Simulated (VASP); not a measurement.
Crystal: WBr4F.

```
CELL_PARAMETERS angstrom
0.00000 4.36618 4.36618
4.36618 0.00000 4.36618
4.36618 4.36618 0.00000
ATOMIC_POSITIONS crystal
W 0.00000 0.00000 0.00000
Br 0.12094 0.62635 0.62635
Br 0.62635 0.62635 0.62635
Br 0.62635 0.62635 0.12094
Br 0.62635 0.12094 0.62635
F 0.25000 0.25000 0.25000
```

The cell was generated, and may not be a known phase.

Base run:

| Item | Value |
| --- | --- |
| Program | VASP 6.6.1 |
| Functional | PBE |
| Potentials or basis | VASP PAW PBE potentials, release 64 (W_sv, Br, F) |
| Cutoff | 600 eV |
| k mesh | 4 × 4 × 4 |
| Occupations | gaussian, width 0.1 eV |
| Spin | collinear spin |
| Starting moments | [4.19, -0.13, -0.13, -0.13, -0.13, -0.23] μB |

Its results: pressure -3.0 GPa; largest force 0.139 eV/Å.

**Question.** The run is repeated on the same cell with these changes: spin from collinear spin to no spin polarisation; further incar settings from ALGO = Normal; EDIFF = 1e-06; NBANDS = 38 to ALGO = Normal; EDIFF = 1e-06; NBANDS = 34. What comes out?

**Answer.** Pressure -4.9 GPa; largest force 0.126 eV/Å.

Caveats: the cell stands under tension; an odd number of electrons without spin polarisation forces a metal (at least some runs); a magnetic or distorted state may lie lower (at least some runs).

Of two timed runs behind this (PBE single point; inputs of 6 atoms), the shorter took 2.8 min of wall time and the longer 4.7 min, on one MPI rank of AMD EPYC (Zen 3). Launch command: `mpirun -np 1 vasp_std > vasp.out`. The hosts were shared with other jobs, which can slow a run.
